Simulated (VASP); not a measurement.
Input of a VASP 6.6.1 run:

The input INCAR:

```
ALGO     = Normal         # electronic algorithm
EDIFF    = 1E-6           # SCF threshold, eV
ENCUT    = 600            # plane-wave cutoff, eV
GGA      = CA             # functional
GGA_COMPAT= False        
ISIF     = 2              # what is computed and relaxed
ISMEAR   = 0              # smearing method
LASPH    = True           # aspherical terms in the spheres
LCHARG   = False          # write CHGCAR
LREAL    = False          # projectors in reciprocal space
LWAVE    = False          # write WAVECAR
NBANDS   = 26             # bands
NELM     = 120            # most SCF steps
PREC     = Accurate       # precision mode
SIGMA    = 0.05           # smearing width, eV
```

Contents of KPOINTS:

```
k-points
0
Gamma
  7 7 4
```

File POSCAR:

```
ZnO
1.0
    3.2493080000      0.0000000000      0.0000000000
   -1.6246540000      2.8139832700      0.0000000000
    0.0000000000      0.0000000000      5.2057090000
Zn O
2 2
Direct
    0.3333333333      0.6666666667      0.5000000000
    0.6666666667      0.3333333333      0.0000000000
    0.6666666667      0.3333333333      0.3790100000
    0.3333333333      0.6666666667      0.8790100000
```

Potentials or basis: VASP PAW LDA potentials, release 64 (Zn, O).

Command:

```bash
$ cat potpaw_LDA.64/Zn/POTCAR potpaw_LDA.64/O/POTCAR > POTCAR
$ mpirun -np 1 vasp_std > vasp.out
```

(1) Predict the largest force.

(2) What does it give for the band gap on the k mesh?

(3) What does it give for the pressure?

## Answers

(1) 0.056 eV/Å.

(2) 0.74 eV.

(3) -6.3 GPa.

Caveat: the cell stands under tension; semilocal functionals underestimate gaps, and a narrow one can read as zero.

The LDA single point behind this (4 atoms in its input) took 30 s on one MPI rank of Intel Xeon 8481C. The host was shared, so the time is rough.
